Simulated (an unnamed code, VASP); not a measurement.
**Two plane-wave programs on PtSe2**

```
Pt Se
1.0
     3.59170    0.00000    0.00000
    -1.79585    3.11051    0.00000
     0.00000    0.00000   30.06206
Pt Se
1 2
Direct
  0.00000 0.00000 0.29938
  0.33333 0.66667 0.34528
  0.66667 0.33333 0.25348
```

Change from the starting cell: hydrostatic strain -3.0%.

Alike in both runs: task single point; functional r2SCAN; k mesh 12 × 12 × 1; no spin polarisation.

```csv
,VASP,unnamed code
version,VASP 6.6.1,unnamed code
potentials or method,"VASP PAW PBE potentials, release 64 (Pt, Se)","plane waves, PAW"
plane-wave cutoff (eV),520,500
occupations,"gaussian, width 0.01 eV",fixed
valence electrons in the cell,22,50
```

The unnamed code gave:

* gap on the k mesh at the Fermi level (eV): 1.38
* rms of the force components (eV/Å): 0.000

Question: Which values does VASP return?

Answer: gap on the k mesh at the Fermi level (eV): 1.37; rms of the force components (eV/Å): 0.007.

VASP's potentials were made for PBE, not for r2SCAN. Atom by atom the forces differ by 0.007 eV/Å (rms over components). VASP's potentials hold 22 valence electrons a cell and the unnamed code's 50, so a difference there can come from the potentials and not from the codes. The unnamed code's warnings: xc potential rough in thin density.

Spin-orbit coupling is off throughout.

Run times:

|  | VASP | unnamed code |
| --- | --- | --- |
| wall time | not given | 12 s |
| run on | 1 core | 2 threads |
| processor | AMD EPYC 9R45 (Zen 5) | AMD EPYC 7R13 (Zen 3) |
| launch command | `mpirun -np 1 vasp_std > vasp.out` | `dft run input.yaml --threads 2 --pin off --max-ram 20275MiB --backend cpu --events-out ev --progress --plain --runs-dir out` |

Each time is that of a single run on a shared host, so it is rough. A run may also have computed things that aren't shown. The unnamed code was a development build. These times show the scale of the cost.
